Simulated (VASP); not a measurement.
Set up this calculation in VASP 6.6.1, as the native input.

| Property | Result |
| --- | --- |
| Task | single point |
| Functional | PBEsol |
| Potentials or basis | VASP PAW PBE potentials, release 64 (Cu) |
| Cutoff | 600 eV |
| k mesh | 18 × 18 × 10 |
| Occupations | gaussian, width 0.1 eV |
| Spin | no spin polarisation |
| Dipole correction | no |
| Further INCAR settings | ALGO = Normal; EDIFF = 1e-06; NBANDS = 18 |

The structure of Cu lies in POSCAR:

```
Cu
1.0
    2.5330963100      0.0000000000      0.0000000000
   -1.2665481550      2.1937257547      0.0000000000
    0.0000000000      0.0000000000      4.1371851672
Cu
2
Direct
    0.3333333333      0.6666666667      0.2500000000
    0.6666666667      0.3333333333      0.7500000000
```

This isn't the form of Cu at room conditions, which is fcc.

These files were run (other wordings do the same):

INCAR

```
SYSTEM = Cu
ALGO = Normal
EDIFF = 1E-6
ENCUT = 600
GGA = PS
GGA_COMPAT = .False.
ISIF = 2
ISMEAR = 0
LASPH = .True.
LCHARG = .False.
LREAL = .False.
LWAVE = .False.
NBANDS = 18
NELM = 120
PREC = Accurate
SIGMA = 0.1
```

KPOINTS

```
k-points
0
Gamma
  18 18 10
  0 0 0
```

Potentials or basis: VASP PAW PBE potentials, release 64 (Cu).

Run with:

```sh
$ cat potpaw_PBE.64/Cu/POTCAR > POTCAR
$ mpirun -np 1 vasp_std > vasp.out
```

It gave:

```yaml
Pressure: -1.6 GPa
Band_gap_on_the_k_mesh: zero (bands 11 and 12 overlap by 6.07 eV)
```

Caveat: the PAW data sets were made with another functional, which shifts forces and pressure a little.

Run time: 56 s on 1 thread of Intel(R) Xeon(R) Processor (Emerald Rapids) (shared host), peak memory 0.21 GiB.
